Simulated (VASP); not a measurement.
# Nb (Im-3m) in VASP: single point with PBEsol

Aim: the single point of Nb with PBEsol.

Everything below comes from runs of VASP 6.6.1. Logs are shortened: lines on timing, memory, paths and dates and some standing lists are left out, and cuts for length are marked.

## 1. The cell of the first run

The structure is cubic, space group Im-3m (No. 229). Conventional cell: a = 3.272 Å, b = 3.272 Å, c = 3.272 Å, α = 90.00°, β = 90.00°, γ = 90.00°. Nb (site symmetry m-3m) has 14 Nb at 2.83 to 3.27 Å within 3.7 Å.

## 2. Single point, PBEsol

Input file INCAR:

```
SYSTEM = Nb
PREC = Accurate
ENCUT = 500
EDIFF = 1E-6
ISMEAR = 0
SIGMA = 0.1
LREAL = .FALSE.
LASPH = .TRUE.
NELM = 120
ALGO = Normal
ISIF = 2
LWAVE = .FALSE.
LCHARG = .TRUE.
GGA = PS
LELF = .TRUE.
LVHAR = .TRUE.
NBANDS = 12
GGA_COMPAT = .FALSE.
```

Input file KPOINTS:

```
regular mesh
0
G
  28 28 28
  0 0 0
```

Input file POSCAR:

```
Nb
1.0
   -1.6362027020      1.6362027020      1.6362027020
    1.6362027020     -1.6362027020      1.6362027020
    1.6362027020      1.6362027020     -1.6362027020
Nb
1
Direct
    0.0000000000      0.0000000000      0.0000000000
```

Potentials or basis: VASP PAW PBE potentials, release 64 (Nb_sv).

Run with:

```bash
$ cat potpaw_PBE.64/Nb_sv/POTCAR > POTCAR
$ mpirun -np 1 vasp_std > vasp.out
```

OUTCAR:

```text
SYSTEM = Nb
   PREC = Accurate
   ENCUT = 500
   EDIFF = 1E-6
   ISMEAR = 0
   LREAL = .FALSE.
   LASPH = .TRUE.
   NELM = 120
   ISIF = 2
   GGA = PS

 ion  position               nearest neighbor table
   1  0.000  0.000  0.000-

  LATTYP: Found a body centered cubic cell.
 ALAT       =     3.2724054040

  Lattice vectors:

 A1 = (  -1.6362027020,   1.6362027020,   1.6362027020)
 A2 = (   1.6362027020,  -1.6362027020,   1.6362027020)
 A3 = (   1.6362027020,   1.6362027020,  -1.6362027020)

Analysis of symmetry for initial positions (statically):
=====================================================================
 Subroutine PRICEL returns:
 Original cell was already a primitive cell.

 Routine SETGRP: Setting up the symmetry group for a
 body centered cubic supercell.

 Subroutine GETGRP returns: Found 48 space group operations
 (whereof 48 operations were pure point group operations)
 out of a pool of 48 trial point group operations.

The static configuration has the point symmetry O_h .

Analysis of symmetry for dynamics (positions and initial velocities):
=====================================================================
 Subroutine PRICEL returns:
 Original cell was already a primitive cell.

 Routine SETGRP: Setting up the symmetry group for a
 body centered cubic supercell.

 Subroutine GETGRP returns: Found 48 space group operations
 (whereof 48 operations were pure point group operations)
 out of a pool of 48 trial point group operations.

The dynamic configuration has the point symmetry O_h .

 Subroutine INISYM returns: Found 48 space group operations
 (whereof 48 operations are pure point group operations),
 and found     1 'primitive' translations

----------------------------------------------------------------------------------------

                                     Primitive cell

  volume of cell :      17.5215

  direct lattice vectors                    reciprocal lattice vectors
    -1.636202702  1.636202702  1.636202702     0.000000000  0.305585610  0.305585610
     1.636202702 -1.636202702  1.636202702     0.305585610  0.000000000  0.305585610
     1.636202702  1.636202702 -1.636202702     0.305585610  0.305585610  0.000000000

  length of vectors
     2.833986211  2.833986211  2.833986211     0.432163313  0.432163313  0.432163313

  position of ions in fractional coordinates (direct lattice)
     0.000000000  0.000000000  0.000000000

  ion indices of the primitive-cell ions
   primitive index   ion index
                 1           1

----------------------------------------------------------------------------------------

 KPOINTS: regular mesh

Automatic generation of k-mesh.
 Grid dimensions read from file:
 generate k-points for:   28   28   28

 Generating k-lattice:

  Cartesian coordinates                     Fractional coordinates (reciprocal lattice)
     0.000000000  0.010913772  0.010913772     0.035714286  0.000000000  0.000000000
     0.010913772  0.000000000  0.010913772     0.000000000  0.035714286  0.000000000
     0.010913772  0.010913772  0.000000000     0.000000000  0.000000000  0.035714286

  Length of vectors
     0.015434404  0.015434404  0.015434404

  Shift w.r.t. Gamma in fractional coordinates (k-lattice)
     0.000000000  0.000000000  0.000000000

 Subroutine IBZKPT returns following result:
 ===========================================

 Found    624 irreducible k-points:

 Following reciprocal coordinates:
            Coordinates               Weight
  0.000000  0.000000  0.000000      1.000000
  0.035714  0.000000  0.000000     12.000000
  0.071429  0.000000  0.000000     12.000000
  0.107143  0.000000  0.000000     12.000000
  0.142857  0.000000  0.000000     12.000000
  0.178571  0.000000  0.000000     12.000000
[... 16 lines left out ...]
  0.285714  0.035714 -0.000000     48.000000
  0.321429  0.035714 -0.000000     48.000000
 [... further k-points ...]
   k-points           NKPTS =    624   k-points in BZ     NKDIM =    624   number of bands    NBANDS=     12
   number of dos      NEDOS =    301   number of ions     NIONS =      1
   total plane-waves  NPLWV =  13824
   dimension x,y,z NGX =    24 NGY =   24 NGZ =   24
   dimension x,y,z NGXF=    48 NGYF=   48 NGZF=   48
   ions per type =               1
   NGX,Y,Z   is equivalent  to a cutoff of  14.08, 14.08, 14.08 a.u.
   NGXF,Y,Z  is equivalent  to a cutoff of  28.16, 28.16, 28.16 a.u.
 SYSTEM =  Nb
   PREC   = accura    normal or accurate (medium, high low for compatibility)
   ISTART =      0    job   : 0-new  1-cont  2-samecut
   ICHARG =      2    charge: 1-file 2-atom 10-const
   ISPIN  =      1    spin polarized calculation?
   LNONCOLLINEAR =      F non collinear calculations
   LSORBIT =      F    spin-orbit coupling
   LASPH  =      T    aspherical Exc in radial PAW
   ENCUT  =  500.0 eV  36.75 Ry    6.06 a.u.   5.17  5.17  5.17*2*pi/ulx,y,z
   NELM   =    120;   NELMIN=  2; NELMDL= -5     # of ELM steps
   EDIFF  = 0.1E-05   stopping-criterion for ELM
   LREAL  =      F    real-space projection
[... 7 lines left out ...]
   TEBEG  =    0.0;   TEEND  =   0.0 temperature during run
   PSTRESS=    0.0 pullay stress
   NELECT =      13.0000    total number of electrons
   NUPDOWN=      -1.0000    fix difference up-down
   EMIN   =  10.00;   EMAX   =-10.00  energy-range for DOS
   EFERMI =   0.00;   METHOD = LEGACY
   ISMEAR =     0;   SIGMA  =   0.10  broadening in eV -4-tet -1-fermi 0-gaus
   EFERMI_NEDOS =   21; number of points for ismear=-14 and -15
   IALGO  =     38    algorithm
   IMIX   =      4    mixing-type and parameters
     AMIX     =   0.40;   BMIX     =  1.00
     AMIX_MAG =   1.60;   BMIX_MAG =  1.00
  volume/ion in A,a.u.               =      17.52       118.24
  Fermi-wavevector in a.u.,A,eV,Ry     =   1.482059  2.800686 29.885184  2.196499
  Thomas-Fermi vector in A             =   2.595892
   LORBIT       =      0    0 simple, 1 ext, 2 COOP (PROOUT), +10 PAW based schemes
   GGA     = PS    functional components
   LHFCALC =     F    Hartree Fock is set to
   AEXX    =    0.0000 exact exchange contribution
   IVDW    =     0    specifies the selected vdW correction
   LEPSILON=     F    determine dielectric tensor
   LRPA    =     F    only Hartree local field effects (RPA)
 non-spin polarized calculation
 Gauss-broadening in eV      SIGMA  =   0.10
  energy-cutoff  :      500.00
  volume of cell :       17.52
 maximum number of plane-waves:       466
 NGX is ok and might be reduce to    24

 number of electron      13.0000001 magnetization

 Free energy of the ion-electron system (eV)
  ---------------------------------------------------
  ext. energy  EPLUGINS =         0.00000000
  ---------------------------------------------------
  free energy    TOTEN  =       -10.95601876 eV

  energy without entropy =      -10.94868512  energy(sigma->0) =      -10.95235194

 E-fermi :  11.4288     XC(G=0): -12.7729

 val. band max:       11.4287823113   @ k =  -0.4643  -0.4643   0.1071
 cond. band min:      11.4340719712   @ k =   0.1071   0.0357   0.0357
 fundamental gap:      0.0052896599
 Fermi energy:        11.4287851808

 k-point     1 :       0.0000    0.0000    0.0000
  band No.  band energies     occupation
      1     -42.8007      2.00000
      2     -18.0540      2.00000
      3     -18.0540      2.00000
      4     -18.0540      2.00000
      5       5.4120      2.00000
      6      11.7914      0.00000
      7      11.7914      0.00000
      8      11.7914      0.00000
      9      14.7944      0.00000
     10      14.7944      0.00000
     11      25.7204      0.00000
     12      25.7204      0.00000

 k-point     2 :       0.0357    0.0000    0.0000
  band No.  band energies     occupation
      1     -42.7973      2.00000
      2     -18.0744      2.00000
      3     -18.0601      2.00000
      4     -18.0542      2.00000
      5       5.4672      2.00000
      6      11.7566      0.00000
      7      11.7840      0.00000
      8      11.8439      0.00000
      9      14.7372      0.00000
     10      14.7940      0.00000
     11      25.7684      0.00000
     12      25.8160      0.00000

 k-point     3 :       0.0714    0.0000    0.0000
  band No.  band energies     occupation
      1     -42.7873      2.00000
      2     -18.1341      2.00000
      3     -18.0781      2.00000
      4     -18.0547      2.00000
      5       5.6299      2.00000
      6      11.6559      0.00132
      7      11.7575      0.00000
      8      12.0009      0.00000
      9      14.5879      0.00000
     10      14.7944      0.00000
     11      25.9013      0.00000
     12      26.0975      0.00000
[... 286 lines left out ...]
 k-point    23 :       0.2857    0.0357   -0.0000
  band No.  band energies     occupation
      1     -42.6167      2.00000
      2     -19.0735      2.00000
      3     -18.3715      2.00000
      4     -18.0718      2.00000
      5       7.7567      2.00000
      6      10.2837      2.00000
      7      11.5133      0.23198
      8      14.4186      0.00000
      9      15.1449      0.00000
     10      15.2926      0.00000
     11      25.2129      0.00000
     12      26.8174      0.00000

 k-point    24 :       0.3214    0.0357   -0.0000
  band No.  band energies     occupation
      1     -42.5886      2.00000
      2     -19.2161      2.00000
      3     -18.4189      2.00000
      4     -18.0735      2.00000
      5       7.8122      2.00000
      6      10.0983      2.00000
      7      11.8992      0.00000
      8      14.5882      0.00000
      9      15.2498      0.00000
     10      16.0026      0.00000
     11      24.6429      0.00000
     12      26.0690      0.00000

 [... further k-points ...]

------------------------ aborting loop because EDIFF is reached ----------------------------------------

  FORCE on cell =-STRESS in cart. coord.  units (eV):
  Direction    XX          YY          ZZ          XY          YZ          ZX
  --------------------------------------------------------------------------------------
  -------------------------------------------------------------------------------------
  Total       -0.0589695     -0.0589695     -0.0589695     -0.0000000      0.0000000      0.0000000
  in kB       -5.3922096     -5.3922096     -5.3922096     -0.0000000      0.0000000      0.0000000
  external PRESSURE =      -5.3922096 kB  Pullay stress =       0.0000000 kB

 VOLUME and BASIS-vectors are now :
 -----------------------------------------------------------------------------
  energy-cutoff  :      500.00
  volume of cell :       17.52
      direct lattice vectors                 reciprocal lattice vectors
    -1.636202702  1.636202702  1.636202702     0.000000000  0.305585610  0.305585610
     1.636202702 -1.636202702  1.636202702     0.305585610  0.000000000  0.305585610
     1.636202702  1.636202702 -1.636202702     0.305585610  0.305585610  0.000000000

 POSITION                                       TOTAL-FORCE (eV/Angst)
 -----------------------------------------------------------------------------------
      0.00000      0.00000      0.00000         0.000000      0.000000      0.000000
 -----------------------------------------------------------------------------------
    total drift:                                0.000000      0.000000     -0.000000

  FREE ENERGIE OF THE ION-ELECTRON SYSTEM (eV)
  ---------------------------------------------------
  free  energy   TOTEN  =       -10.9560187584 eV

  energy  without entropy=      -10.9486851180  energy(sigma->0) =      -10.95235194
```

It took 82 s on 1 thread of Intel Xeon 8481C, shared host; peak memory 0.24 GiB.

What came out:

```yaml
Free_energy: -10.9560 eV
Pressure: -0.5 GPa
Band_gap_on_the_k_mesh: zero (an odd number of electrons rules out a gap without spin polarisation)
```

Caveat: the PAW data sets were made with another functional, which shifts forces and pressure a little.
